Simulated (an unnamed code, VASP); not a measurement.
# Hf: VASP beside the unnamed code

POSCAR

```
Hf
1.0
   -1.8050000000      1.8050000000      1.8050000000
    1.8050000000     -1.8050000000      1.8050000000
    1.8050000000      1.8050000000     -1.8050000000
Hf
1
Direct
    0.0000000000      0.0000000000      0.0000000000
```

INCAR.step1

```
ALGO = Normal
EDIFF = 1E-5
ENCUT = 520
GGA = PE
ISIF = 2
ISMEAR = -1
LASPH = True
LCHARG = False
LREAL = False
LWAVE = True
NBANDS = 11
NELM = 60
PREC = Accurate
SIGMA = 0.05
```

INCAR.step2

```
AEXX = 0.25
ALGO = Normal
EDIFF = 1E-6
ENCUT = 520
GGA = PS
ISIF = 2
ISMEAR = -1
ISTART = 1
LASPH = True
LCHARG = False
LHFCALC = True
LREAL = False
LWAVE = False
NBANDS = 11
NELM = 60
PREC = Accurate
PRECFOCK = Normal
SIGMA = 0.05
```

Contents of KPOINTS:

```
k-points
0
Gamma
  5 5 5
```

File input:

```
crystal:
  lattice:
    - [-1.805, 1.805, 1.805]
    - [1.805, -1.805, 1.805]
    - [1.805, 1.805, -1.805]
  atoms:
    - { symbol: Hf, position: [0.0, 0.0, 0.0] }
hamiltonian:
  xc: { exchange: pbesol, correlation: pbesol, exx: { coeff: 0.25 } }
  pseudopotentials: { kind: paw }
kpoints:
  mp_grid: { grid: [5, 5, 5] }
scf:
  occupations: { method: fermi_dirac, width: 0.05 }
output:
  forces: true
  stress: true
  eigenvalues: true
```

Alike in both runs: task single point; functional PBEsol-based global hybrid with a share of 0.25 of exact exchange; k mesh 5 × 5 × 5; occupations fermi-dirac, width 0.05 eV; no spin polarisation.

|  | VASP | unnamed code |
| --- | --- | --- |
| version | VASP 6.6.1 | unnamed code |
| potentials or method | VASP PAW PBE potentials, release 64 (Hf_pv) | unnamed-code PAW |
| plane-wave cutoff (eV) | 520 | 420 |
| valence electrons in the cell | 10 | 26 |

VASP gave:

```
gap on the k mesh at the Fermi level (eV) : none
pressure (GPa)                            : -11.2
```

Problem. What did the unnamed code give for the same quantities?

Solution. gap on the k mesh at the Fermi level (eV): none; pressure (GPa): -9.4.

VASP's potentials were made for PBE, not for PBEsol-based global hybrid. A gap of «none» marks a metal or a gap that the smearing closes. The functional is the same, so the differences come from potentials, cutoffs and numerics. VASP's potentials hold 10 valence electrons a cell and the unnamed code's 26, so a difference there can come from the potentials and not from the codes.

The k mesh is coarse, so the values compare programs but aren't converged. Neither program's run includes spin-orbit coupling.

Cost of the runs:

|  | VASP | unnamed code |
| --- | --- | --- |
| wall time | not given | 9 s |
| run on | 1 core | 2 threads |
| processor | AMD EPYC 7R13 (Zen 3) | AMD EPYC 7R13 (Zen 3) |
| GPUs | none | 1 NVIDIA H100 GPU |
| launch command | `mpirun -np 1 vasp_std > vasp.out` | not recorded |

Each time is that of a single run on a host shared with other jobs, which can slow it. A run may also have computed things that aren't shown. The unnamed code was a development build. These times show the scale of the cost.
